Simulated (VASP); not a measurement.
HoS4, 5 atoms in the cell. The structure is cubic, space group P-43m (No. 215). The conventional cell has a = 4.834 Å, b = 4.834 Å, c = 4.834 Å, α = 90.00°, β = 90.00°, γ = 90.00°. Within 3.4 Å of Ho (site symmetry -43m) lie 4 S at 2.59 Å. S (site symmetry 3m) has 1 Ho at 2.59 Å and 9 S at 2.61 to 3.51 Å within 3.6 Å. 

| Quantity | Value |
| --- | --- |
| Program | VASP 6.6.1 |
| Task | single point |
| Functional | PBEsol |
| Potentials or basis | VASP PAW PBE potentials, release 64 (Ho_3, S), 4f in core |
| Cutoff | 500 eV |
| k mesh | 8 × 8 × 8 |
| Occupations | gaussian, width 0.1 eV |
| Spin | no spin polarisation |
| Dipole correction | no |
| Further INCAR settings | ALGO = Normal; EDIFF = 1e-06; NBANDS = 24; ISYM = 0 |

Potentials or basis: VASP PAW PBE potentials, release 64 (Ho_3, S), 4f in core.

Launch:

```console
$ cat potpaw_PBE.64/Ho_3/POTCAR potpaw_PBE.64/S/POTCAR > POTCAR
$ mpirun -np 1 vasp_std > vasp.out
```

Hardware: 1 thread of Intel(R) Xeon(R) Platinum 8375C CPU @ 2.90GHz (Ice Lake), on a shared host.

Task: Estimate the wall time of this run.

Result: Run time: 7.7 min on 1 thread of Intel(R) Xeon(R) Platinum 8375C CPU @ 2.90GHz (Ice Lake), with other jobs on the host, peak memory 0.63 GiB. Counts: scf iterations 13, k points 260.
